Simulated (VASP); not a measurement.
# O (C2/m) in VASP: single point with PBE

Aim: the single point of O with PBE.

Program: VASP 6.6.1. These are calculated values, not measurements. Logs are shortened: lines on timing, memory, paths and dates and some standing lists are left out, and cuts for length are marked.

### Step 1. The cell of the first run

It takes space group C2/m (No. 12, monoclinic). The conventional cell has a = 5.703 Å, b = 3.325 Å, c = 4.363 Å, α = 90.00°, β = 123.29°, γ = 90.00°. Within 1.6 Å of O (site symmetry m) lie 1 O at 1.22 Å.

### Step 2. Single point, PBE, collinear spin, antiferromagnetic start

File INCAR:

```
ALGO = Normal ; EDIFF = 1E-6
ENCUT = 520 ; GGA = PE
ISIF = 2 ; ISMEAR = -1
ISPIN = 2 ; LASPH = T
LCHARG = F ; LORBIT = 11
LREAL = F ; LWAVE = F
MAGMOM = 0.6 -0.6 -0.6 0.6 ; NBANDS = 24
NELM = 150 ; PREC = Accurate
SIGMA = 0.05
```

File KPOINTS:

```
k-points
0
Gamma
  8 7 5
```

File POSCAR:

```
O
1.0
    2.8514028533     -1.6624159400      0.0000000000
    0.4569114499     -1.6624159400      3.6470501824
   -2.8514028533     -4.9872478200      0.0000000000
O
4
Direct
    0.8826067250      0.1555740200      0.9872730850
    0.3826067250      0.1555740200      0.4872730850
    0.6173932750      0.8444259800      0.5127269150
    0.1173932750      0.8444259800      0.0127269150
```

Potentials or basis: VASP PAW PBE potentials, release 64 (O).

Command:

```sh
$ cat potpaw_PBE.64/O/POTCAR > POTCAR
$ mpirun -np 1 vasp_std > vasp.out
```

OUTCAR:

```text
EDIFF = 1E-6
   ENCUT = 520
   GGA = PE
   ISIF = 2
   ISMEAR = -1
   ISPIN = 2
   LASPH = T
   LORBIT = 11
   LREAL = F
   NELM = 150
   PREC = Accurate

 ion  position               nearest neighbor table
   1  0.883  0.156  0.987-   4 1.22
   2  0.383  0.156  0.487-   3 1.22
   3  0.617  0.844  0.513-   2 1.22
   4  0.117  0.844  0.013-   1 1.22

  LATTYP: Found a triclinic cell.
 ALAT       =     4.0340265075
 B/A-ratio  =     0.8181961455
 C/A-ratio  =     1.4240947224
 COS(alpha) =     0.0084582776
 COS(beta)  =     0.3015359610
 COS(gamma) =     0.3054092269

  Lattice vectors:

 A1 = (  -0.4569114499,   1.6624159400,  -3.6470501824)
 A2 = (  -2.8514028533,   1.6624159400,   0.0000000000)
 A3 = (   2.8514028533,   4.9872478200,   0.0000000000)

Analysis of symmetry for initial positions (statically):
=====================================================================
 Subroutine PRICEL returns following result:

  LATTYP: Found a base centered monoclinic cell.
 ALAT       =     5.7028057066
 B/A-ratio  =     0.5830168607
 C/A-ratio  =     0.7650377976
 COS(beta)  =    -0.5488350190

  Lattice vectors:
[... 7 lines left out ...]
 Routine SETGRP: Setting up the symmetry group for a
 triclinic supercell.

 Subroutine GETGRP returns: Found  2 space group operations
 (whereof  2 operations were pure point group operations)
 out of a pool of  2 trial point group operations.

The static configuration has the point symmetry S_2 .

Analysis of symmetry for dynamics (positions and initial velocities):
=====================================================================
 Subroutine PRICEL returns following result:

  LATTYP: Found a base centered monoclinic cell.
 ALAT       =     5.7028057066
 B/A-ratio  =     0.5830168607
 C/A-ratio  =     0.7650377976
 COS(beta)  =    -0.5488350190

  Lattice vectors:
[... 7 lines left out ...]
 Routine SETGRP: Setting up the symmetry group for a
 triclinic supercell.

 Subroutine GETGRP returns: Found  2 space group operations
 (whereof  2 operations were pure point group operations)
 out of a pool of  2 trial point group operations.

The dynamic configuration has the point symmetry S_2 .

Analysis of structural, dynamic, and magnetic symmetry:
=====================================================================
 Subroutine PRICEL returns following result:

  LATTYP: Found a base centered monoclinic cell.
 ALAT       =     5.7028057066
 B/A-ratio  =     0.5830168607
 C/A-ratio  =     0.7650377976
 COS(beta)  =    -0.5488350190

  Lattice vectors:
[... 7 lines left out ...]
 Routine SETGRP: Setting up the symmetry group for a
 triclinic supercell.

 Subroutine GETGRP returns: Found  2 space group operations
 (whereof  2 operations were pure point group operations)
 out of a pool of  2 trial point group operations.

The overall configuration has the point symmetry S_2 .

 Subroutine INISYM returns: Found  2 space group operations
 (whereof  2 operations are pure point group operations),
 and found     2 'primitive' translations

----------------------------------------------------------------------------------------

                                     Primitive cell

  volume of cell :      34.5756

  direct lattice vectors                    reciprocal lattice vectors
    -2.851402853 -1.662415940  0.000000000    -0.175352283 -0.300767087 -0.115128532
    -2.851402853  1.662415940  0.000000000    -0.175352283  0.300767087 -0.115128532
     2.394491403  0.000000000 -3.647050182     0.000000000  0.000000000 -0.274194198

  length of vectors
     3.300624939  3.300624939  4.362861918     0.366693118  0.366693118  0.274194198

  position of ions in fractional coordinates (direct lattice)
     0.974546170  0.974546170  0.844425980
     0.025453830  0.025453830  0.155574020

  ion indices of the primitive-cell ions
   primitive index   ion index
                 1           1
                 2           4

----------------------------------------------------------------------------------------

 KPOINTS: k-points

Automatic generation of k-mesh.
 Grid dimensions read from file:
 generate k-points for:    8    7    5

 Generating k-lattice:

  Cartesian coordinates                     Fractional coordinates (reciprocal lattice)
     0.032878553 -0.018797943 -0.012687675     0.125000000  0.000000000  0.000000000
     0.000000000  0.000000000  0.039170600     0.000000000  0.142857143  0.000000000
    -0.017535228 -0.030076709 -0.011512853     0.000000000  0.000000000  0.200000000

  Length of vectors
     0.039941695  0.039170600  0.036669312

  Shift w.r.t. Gamma in fractional coordinates (k-lattice)
     0.000000000  0.000000000  0.000000000

 Subroutine IBZKPT returns following result:
 ===========================================

 Found    141 irreducible k-points:

 Following reciprocal coordinates:
            Coordinates               Weight
  0.000000  0.000000  0.000000      1.000000
  0.125000  0.000000  0.000000      2.000000
  0.250000  0.000000  0.000000      2.000000
  0.375000  0.000000  0.000000      2.000000
  0.500000  0.000000  0.000000      1.000000
  0.000000  0.142857  0.000000      2.000000
[... 16 lines left out ...]
  0.125000  0.428571  0.000000      2.000000
  0.250000  0.428571  0.000000      2.000000
 [... further k-points ...]
   k-points           NKPTS =    141   k-points in BZ     NKDIM =    141   number of bands    NBANDS=     24
   number of dos      NEDOS =    301   number of ions     NIONS =      4
   total plane-waves  NPLWV =  40320
   dimension x,y,z NGX =    28 NGY =   30 NGZ =   48
   dimension x,y,z NGXF=    56 NGYF=   60 NGZF=   96
   ions per type =               4
   NGX,Y,Z   is equivalent  to a cutoff of  14.10, 12.36, 13.89 a.u.
   NGXF,Y,Z  is equivalent  to a cutoff of  28.21, 24.73, 27.78 a.u.
 SYSTEM =  unknown system
   PREC   = accura    normal or accurate (medium, high low for compatibility)
   ISTART =      0    job   : 0-new  1-cont  2-samecut
   ICHARG =      2    charge: 1-file 2-atom 10-const
   ISPIN  =      2    spin polarized calculation?
   LNONCOLLINEAR =      F non collinear calculations
   LSORBIT =      F    spin-orbit coupling
   LASPH  =      T    aspherical Exc in radial PAW
   ENCUT  =  520.0 eV  38.22 Ry    6.18 a.u.   6.14  7.50 10.68*2*pi/ulx,y,z
   NELM   =    150;   NELMIN=  2; NELMDL= -5     # of ELM steps
   EDIFF  = 0.1E-05   stopping-criterion for ELM
   LREAL  =      F    real-space projection
   EDIFFG = 0.1E-04   stopping-criterion for IOM
   NSW    =      0    number of steps for IOM
   IBRION =     -1    ionic relax: 0-MD 1-quasi-New 2-CG
   NFREE  =      0    steps in history (QN), initial steepest desc. (CG)
   ISIF   =      2    stress and relaxation
   ISYM   =      2    0-nonsym 1-usesym 2-fastsym
   POTIM  = 0.5000    time-step for ionic-motion
   TEBEG  =    0.0;   TEEND  =   0.0 temperature during run
   PSTRESS=    0.0 pullay stress
   NELECT =      24.0000    total number of electrons
   NUPDOWN=      -1.0000    fix difference up-down
   EMIN   =  10.00;   EMAX   =-10.00  energy-range for DOS
   EFERMI =   0.00;   METHOD = LEGACY
   ISMEAR =    -1;   SIGMA  =   0.05  broadening in eV -4-tet -1-fermi 0-gaus
   EFERMI_NEDOS =   21; number of points for ismear=-14 and -15
   IALGO  =     38    algorithm
   IMIX   =      4    mixing-type and parameters
     AMIX     =   0.40;   BMIX     =  1.00
     AMIX_MAG =   1.60;   BMIX_MAG =  1.00
  volume/ion in A,a.u.               =      17.29       116.66
  Fermi-wavevector in a.u.,A,eV,Ry     =   1.150479  2.174089 18.008688  1.323601
  Thomas-Fermi vector in A             =   2.287142
   LORBIT       =     11    0 simple, 1 ext, 2 COOP (PROOUT), +10 PAW based schemes
   GGA     = PE    functional components
   LHFCALC =     F    Hartree Fock is set to
   AEXX    =    0.0000 exact exchange contribution
   IVDW    =     0    specifies the selected vdW correction
   LEPSILON=     F    determine dielectric tensor
   LRPA    =     F    only Hartree local field effects (RPA)
 spin polarized calculation
  energy-cutoff  :      520.00
  volume of cell :       69.15
 maximum number of plane-waves:      1880
 NGX is ok and might be reduce to    28

 number of electron      24.0000005 magnetization       0.0000000

 number of electron      24.0000005 magnetization      -0.0000000

 Free energy of the ion-electron system (eV)
  ---------------------------------------------------
  ext. energy  EPLUGINS =         0.00000000
  ---------------------------------------------------
  free energy    TOTEN  =       -19.76233176 eV

  energy without entropy =      -19.76233175  energy(sigma->0) =      -19.76233175

 E-fermi :  -1.6481     XC(G=0):  -7.3836

 val. band max:       -2.5695306801   @ k =   0.1250   0.4286   0.4000
 cond. band min:      -0.8251465324   @ k =   0.5000   0.0000   0.0000
 fundamental gap:      1.7443841476
 Fermi energy:        -1.6480678661

 spin component 1

 k-point     1 :       0.0000    0.0000    0.0000
  band No.  band energies     occupation
      1     -28.6324      1.00000
      2     -27.4364      1.00000
      3     -16.2953      1.00000
      4     -14.4970      1.00000
      5      -9.7036      1.00000
      6      -9.4748      1.00000
[... 637 lines left out ...]
     23      14.3167      0.00000
     24      16.1589      0.00000

 [... further k-points ...]

 spin component 2

 k-point     1 :       0.0000    0.0000    0.0000
  band No.  band energies     occupation
      1     -28.6324      1.00000
      2     -27.4364      1.00000
      3     -16.2953      1.00000
      4     -14.4970      1.00000
      5      -9.7036      1.00000
      6      -9.4748      1.00000
[... 637 lines left out ...]
     23      14.3167      0.00000
     24      16.1589      0.00000

 [... further k-points ...]
[... 5 lines left out ...]
  --------------------------------------------------------------------------------------
  -------------------------------------------------------------------------------------
  Total        0.6977094      0.1199862      1.7988634     -0.0161502     -0.0102106     -0.5209777
  in kB       16.1653521      2.7799816     41.6781821     -0.3741878     -0.2365704    -12.0706227
  external PRESSURE =      20.2078386 kB  Pullay stress =       0.0000000 kB

 VOLUME and BASIS-vectors are now :
 -----------------------------------------------------------------------------
  energy-cutoff  :      520.00
  volume of cell :       69.15
      direct lattice vectors                 reciprocal lattice vectors
     2.851402853 -1.662415940  0.000000000     0.263028424 -0.150383544 -0.101501400
     0.456911450 -1.662415940  3.647050182     0.000000000  0.000000000  0.274194198
    -2.851402853 -4.987247820  0.000000000    -0.087676141 -0.150383544 -0.057564266

 POSITION                                       TOTAL-FORCE (eV/Angst)
 -----------------------------------------------------------------------------------
     -0.22736     -6.64966      0.56739        -0.242999      0.019007      0.689821
     -0.22736     -3.32483      0.56739        -0.242999      0.019007      0.689821
      0.68427     -4.98725      3.07966         0.242999     -0.019007     -0.689821
      0.68427     -1.66242      3.07966         0.242999     -0.019007     -0.689821
 -----------------------------------------------------------------------------------
    total drift:                                0.000000      0.000000      0.000000

  FREE ENERGIE OF THE ION-ELECTRON SYSTEM (eV)
  ---------------------------------------------------
  free  energy   TOTEN  =       -19.7623317561 eV

  energy  without entropy=      -19.7623317470  energy(sigma->0) =      -19.76233175

 total charge

# of ion       s       p       d       tot
------------------------------------------
    1        1.613   3.292   0.000   4.905
    2        1.613   3.292   0.000   4.905
    3        1.613   3.292   0.000   4.905
    4        1.613   3.292   0.000   4.905
--------------------------------------------------
tot          6.451  13.168   0.000  19.619

 magnetization (x)

# of ion       s       p       d       tot
------------------------------------------
    1        0.010   0.790   0.000   0.800
    2       -0.010  -0.790   0.000  -0.800
    3       -0.010  -0.790   0.000  -0.800
    4        0.010   0.790   0.000   0.800
--------------------------------------------------
tot          0.000   0.000   0.000   0.000
```

It took 5.7 min on 1 thread of Intel Xeon 8259CL, shared host; peak memory 0.42 GiB.

What came out:

| Quantity | Value |
| --- | --- |
| Free energy | -19.7623 eV |
| Pressure | 2.0 GPa |
| Largest force | 0.732 eV/Å |
| Band gap on the k mesh | 1.74 eV |
| Net moment | 0.00 μB per cell |
| Site moments | O +0.80, -0.80 (each value once) μB |
| Valence electrons inside the program's atomic spheres | O 4.91 |

Forces on the atoms (eV/Å):
```
O   -0.243  0.019  0.690
O   -0.243  0.019  0.690
O    0.243 -0.019 -0.690
O    0.243 -0.019 -0.690
```

Levels at points of the mesh, in eV from the valence-band top:
Spin up:
| k point | band 9 | band 10 | band 11 | band 12 | band 13 | band 14 | band 15 | band 16 |
| --- | --- | --- | --- | --- | --- | --- | --- | --- |
| (0.00, 0.00, 0.00) | -4.76 | -4.36 | -0.26 | -0.10 | 2.07 | 2.23 | 7.52 | 10.53 |
| (0.50, 0.00, 0.00) | -5.12 | -4.80 | -0.45 | -0.13 | 1.74 | 2.14 | 8.58 | 9.23 |
Spin down:
| k point | band 8 | band 9 | band 10 | band 11 | band 12 | band 13 | band 14 | band 15 | band 16 | band 17 |
| --- | --- | --- | --- | --- | --- | --- | --- | --- | --- | --- |
| (0.00, 0.00, 0.00) | -6.15 | -4.76 | -4.36 | -0.26 | -0.10 | 2.07 | 2.23 | 7.52 | 10.53 | 11.21 |
| (0.50, 0.00, 0.00) | -5.66 | -5.12 | -4.80 | -0.45 | -0.13 | 1.74 | 2.14 | 8.58 | 9.23 | 11.92 |

Caveat: the standard files for N, O and F lose accuracy on very short bonds; this functional lacks dispersion, which holds the molecules together, so the pressure and a relaxed volume are unreliable.
